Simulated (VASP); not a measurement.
# AcFeSi (P-6m2) in VASP: notebook

The runs below take AcFeSi through single point, with PBEsol.

Everything below comes from runs of VASP 6.6.1. Logs are shortened: lines on timing, memory, paths and dates and some standing lists are left out, and cuts for length are marked.

## (1) The cell of the first run

The structure is hexagonal, space group P-6m2 (No. 187). Conventional cell: a = 4.044 Å, b = 4.044 Å, c = 4.538 Å, α = 90.00°, β = 90.00°, γ = 120.00°. Within 4.3 Å of Ac (site symmetry -6m2) lie 6 Fe at 3.26 Å and 6 Si at 3.26 Å and 6 Ac at 4.04 Å. Fe (site symmetry -6m2) has 3 Si at 2.33 Å within 3.1 Å. Si (site symmetry -6m2) has 3 Fe at 2.33 Å within 3.1 Å.

## (2) Single point, PBEsol, collinear spin, ferromagnetic start

The input, INCAR:

```
PREC = Accurate
ENCUT = 520
EDIFF = 1E-7
ISMEAR = 0
SIGMA = 0.05
LREAL = F
LASPH = T
NELM = 150
ALGO = Normal
ISIF = 2
LWAVE = F
LCHARG = F
ISPIN = 2
MAGMOM = 0 1.13 0
LORBIT = 11
LMAXMIX = 6
GGA = PS
NBANDS = 22
```

The input, KPOINTS:

```
Automatic mesh
0
Gamma
  10 10 8
```

The input, POSCAR:

```
AcFeSi
1.0
    4.0436589924      0.0000000000      0.0000000000
   -2.0218294962      3.5019114117      0.0000000000
    0.0000000000      0.0000000000      4.5377095903
Ac Fe Si
1 1 1
Direct
    0.0000000000      0.0000000000      0.0000000000
    0.6666666667      0.3333333333      0.5000000000
    0.3333333333      0.6666666667      0.5000000000
```

Potentials or basis: VASP PAW PBE potentials, release 64 (Ac, Fe, Si).

On the command line:

```console
> cat potpaw_PBE.64/Ac/POTCAR potpaw_PBE.64/Fe/POTCAR potpaw_PBE.64/Si/POTCAR > POTCAR
> mpirun -np 1 vasp_std > vasp.out
```

OUTCAR:

```text
PREC = Accurate
   ENCUT = 520
   EDIFF = 1E-7
   ISMEAR = 0
   LREAL = F
   LASPH = T
   NELM = 150
   ISIF = 2
   ISPIN = 2
   LORBIT = 11
   GGA = PS

 ion  position               nearest neighbor table
   1  0.000  0.000  0.000-   2 3.26   3 3.26   2 3.26   3 3.26   2 3.26   2 3.26   3 3.26   3 3.26
                             2 3.26   2 3.26   3 3.26   3 3.26
   2  0.667  0.333  0.500-   3 2.33   3 2.33   3 2.33   1 3.26   1 3.26   1 3.26   1 3.26   1 3.26
                             1 3.26
   3  0.333  0.667  0.500-   2 2.33   2 2.33   2 2.33   1 3.26   1 3.26   1 3.26   1 3.26   1 3.26
                             1 3.26

  LATTYP: Found a hexagonal cell.
 ALAT       =     4.0436589924
 C/A-ratio  =     1.1221790954

  Lattice vectors:

 A1 = (   4.0436589924,   0.0000000000,   0.0000000000)
 A2 = (  -2.0218294962,   3.5019114117,   0.0000000000)
 A3 = (   0.0000000000,   0.0000000000,   4.5377095903)

Analysis of symmetry for initial positions (statically):
=====================================================================
 Subroutine PRICEL returns:
 Original cell was already a primitive cell.

 Routine SETGRP: Setting up the symmetry group for a
 hexagonal supercell.

 Subroutine GETGRP returns: Found 12 space group operations
 (whereof 12 operations were pure point group operations)
 out of a pool of 24 trial point group operations.

The static configuration has the point symmetry D_3h.

Analysis of symmetry for dynamics (positions and initial velocities):
=====================================================================
 Subroutine PRICEL returns:
 Original cell was already a primitive cell.

 Routine SETGRP: Setting up the symmetry group for a
 hexagonal supercell.

 Subroutine GETGRP returns: Found 12 space group operations
 (whereof 12 operations were pure point group operations)
 out of a pool of 24 trial point group operations.

The dynamic configuration has the point symmetry D_3h.

Analysis of structural, dynamic, and magnetic symmetry:
=====================================================================
 Subroutine PRICEL returns:
 Original cell was already a primitive cell.

 Routine SETGRP: Setting up the symmetry group for a
 hexagonal supercell.

 Subroutine GETGRP returns: Found 12 space group operations
 (whereof 12 operations were pure point group operations)
 out of a pool of 24 trial point group operations.

[... 126 lines left out ...]
   LORBIT       =     11    0 simple, 1 ext, 2 COOP (PROOUT), +10 PAW based schemes
   GGA     = PS    functional components
   LHFCALC =     F    Hartree Fock is set to
   AEXX    =    0.0000 exact exchange contribution
   IVDW    =     0    specifies the selected vdW correction
   LEPSILON=     F    determine dielectric tensor
   LRPA    =     F    only Hartree local field effects (RPA)
 spin polarized calculation
 Gauss-broadening in eV      SIGMA  =   0.05
  energy-cutoff  :      520.00
  volume of cell :       64.26
 maximum number of plane-waves:      1763
   NGX = 15   NGY = 15   NGZ = 17

 number of electron      23.0000005 magnetization       0.9782922

 Free energy of the ion-electron system (eV)
  ---------------------------------------------------
  ext. energy  EPLUGINS =         0.00000000
  ---------------------------------------------------
  free energy    TOTEN  =       -20.03420790 eV

  energy without entropy =      -20.03087566  energy(sigma->0) =      -20.03254178

 E-fermi :   7.0802     XC(G=0): -10.9487

 val. band max:        7.0798340141   @ k =   0.3000   0.3000   0.5000
 cond. band min:       7.0809734490   @ k =   0.4000   0.0000   0.1250
 fundamental gap:      0.0011394349
 Fermi energy:         7.0801562473

 spin component 1

 k-point     1 :       0.0000    0.0000    0.0000
  band No.  band energies     occupation
      1     -27.4374      1.00000
      2      -7.3388      1.00000
      3      -6.9088      1.00000
      4      -6.9088      1.00000
      5      -1.9331      1.00000
      6       4.3013      1.00000
[... 589 lines left out ...]
     21      13.5198      0.00000
     22      13.6392      0.00000

 [... further k-points ...]

 spin component 2

 k-point     1 :       0.0000    0.0000    0.0000
  band No.  band energies     occupation
      1     -27.4468      1.00000
      2      -7.3501      1.00000
      3      -6.9279      1.00000
      4      -6.9279      1.00000
      5      -1.9088      1.00000
      6       4.8141      1.00000
[... 589 lines left out ...]
     21      13.5238      0.00000
     22      13.6402      0.00000

 [... further k-points ...]

------------------------ aborting loop because EDIFF is reached ----------------------------------------

  FORCE on cell =-STRESS in cart. coord.  units (eV):
  Direction    XX          YY          ZZ          XY          YZ          ZX
  --------------------------------------------------------------------------------------
  -------------------------------------------------------------------------------------
  Total       -0.1347769     -0.1347769     -0.2617724      0.0000000      0.0000000      0.0000000
  in kB       -3.3605452     -3.3605452     -6.5270660      0.0000000      0.0000000      0.0000000
  external PRESSURE =      -4.4160522 kB  Pullay stress =       0.0000000 kB

 VOLUME and BASIS-vectors are now :
 -----------------------------------------------------------------------------
  energy-cutoff  :      520.00
  volume of cell :       64.26
      direct lattice vectors                 reciprocal lattice vectors
     4.043658992  0.000000000  0.000000000     0.247300774  0.142779169  0.000000000
    -2.021829496  3.501911412  0.000000000     0.000000000  0.285558337  0.000000000
     0.000000000  0.000000000  4.537709590     0.000000000  0.000000000  0.220375496

 POSITION                                       TOTAL-FORCE (eV/Angst)
 -----------------------------------------------------------------------------------
      0.00000      0.00000      0.00000         0.000000      0.000000      0.000000
      2.02183      1.16730      2.26885        -0.000000     -0.000000      0.000000
     -0.00000      2.33461      2.26885         0.000000      0.000000      0.000000
 -----------------------------------------------------------------------------------
    total drift:                               -0.000000      0.000000      0.000000

  FREE ENERGIE OF THE ION-ELECTRON SYSTEM (eV)
  ---------------------------------------------------
  free  energy   TOTEN  =       -20.0342078978 eV

  energy  without entropy=      -20.0308756563  energy(sigma->0) =      -20.03254178

 total charge

# of ion       s       p       d       f       tot
--------------------------------------------------
    1        2.088   5.572   0.640   0.110   8.411
    2        0.500   0.381   6.418   0.000   7.300
    3        0.782   0.914   0.000   0.000   1.696
--------------------------------------------------
tot          3.370   6.867   7.059   0.110  17.406

 magnetization (x)

# of ion       s       p       d       f       tot
--------------------------------------------------
    1       -0.004   0.003  -0.021  -0.004  -0.026
    2        0.008   0.022   1.036   0.000   1.066
    3       -0.001  -0.026   0.000   0.000  -0.027
--------------------------------------------------
tot          0.003  -0.001   1.015  -0.004   1.013
```

OSZICAR:

```text
N       E                     dE             d eps       ncg     rms          rms(c)
DAV:   1     0.170542722050E+03    0.17054E+03   -0.89875E+03  6160   0.996E+02
DAV:   2    -0.468175499911E+01   -0.17522E+03   -0.16840E+03  6296   0.256E+02
[... 14 lines left out ...]
DAV:  17    -0.200342327554E+02    0.15112E-04   -0.18741E-04  8910   0.775E-02    0.887E-02
DAV:  18    -0.200342100466E+02    0.22709E-04   -0.43245E-05  9844   0.386E-02    0.391E-02
DAV:  19    -0.200342080448E+02    0.20018E-05   -0.50814E-05  8836   0.445E-02    0.122E-02
DAV:  20    -0.200342076699E+02    0.37490E-06   -0.49626E-06  8754   0.132E-02    0.343E-03
DAV:  21    -0.200342078844E+02   -0.21455E-06   -0.67918E-07  7028   0.595E-03    0.218E-03
DAV:  22    -0.200342078978E+02   -0.13391E-07   -0.21881E-07  4750   0.297E-03
   1 F= -.20034208E+02 E0= -.20032542E+02  d E =-.333224E-02  mag=     0.9785
```

stdout:

```text
POSCAR found type information on POSCAR AcFeSi
 POSCAR found :  3 types and       3 ions
 scaLAPACK will be used
 -----------------------------------------------------------------------------
|                                                                             |
|                                                                             |
|     You enforced a specific xc type in the INCAR file but a different       |
|     I HOPE YOU KNOW WHAT YOU ARE DOING!                                     |
|                                                                             |
 -----------------------------------------------------------------------------

 LDA part: xc-table for (Slater+PW92), standard interpolation
 POSCAR, INCAR and KPOINTS ok, starting setup
 FFT: planning ... GRIDC
 FFT: planning ... GRID_SOFT
 FFT: planning ... GRID
 WAVECAR not read
 entering main loop
```

It took 3.8 min on 1 thread of Intel Xeon Platinum 8488C (Sapphire Rapids), shared host; peak memory 0.34 GiB.

Results:

- Free energy: -20.0342 eV
- Pressure: -0.4 GPa
- Band gap on the k mesh: zero (filled and empty bands overlap)
- Net moment: 0.98 μB per cell
- Site moments: Ac -0.03; Fe +1.07; Si -0.03 μB
- Valence electrons inside the program's atomic spheres: Ac 8.41; Fe 7.30; Si 1.70

Stress tensor (GPa, compression positive):
```
-0.34  0.00  0.00
 0.00 -0.34  0.00
 0.00  0.00 -0.65
```

Levels at points of the mesh, in eV from the Fermi level:
Spin up:
```
           k point  band 8  band 9  band 10  band 11  band 12  band 13  band 14  band 15  band 16  band 17
(0.00, 0.00, 0.00)   -2.50   -1.22    -1.22    -0.18     0.55     0.94     0.94     2.84     4.28     4.28
(0.50, 0.00, 0.00)   -1.88   -1.83    -1.48    -1.35     0.05     0.28     0.76     2.76     4.21     4.33
(0.00, 0.00, 0.50)   -2.93   -1.39    -1.39    -0.92     2.19     2.19     2.49     2.66     2.66     3.09
(0.50, 0.00, 0.50)   -1.98   -1.46    -1.09    -0.95    -0.91    -0.32     1.15     3.72     4.85     5.08
```
Spin down:
```csv
k point,band 8,band 9,band 10,band 11,band 12,band 13,band 14,band 15
"(0.00, 0.00, 0.00)",-2.25,-0.42,-0.42,-0.19,0.92,1.22,1.22,3.11
"(0.50, 0.00, 0.00)",-1.57,-1.20,-0.78,-0.50,0.64,0.67,1.24,2.87
"(0.00, 0.00, 0.50)",-2.40,-0.73,-0.73,-0.11,2.36,2.39,2.39,2.83
"(0.50, 0.00, 0.50)",-1.68,-0.70,-0.27,-0.22,-0.06,0.18,1.22,3.95
```

Caveat: the PAW data sets were made with another functional, which shifts forces and pressure a little; spin-orbit coupling is left out, which moves the levels of the heavy elements.

[end of part 1 of 2]
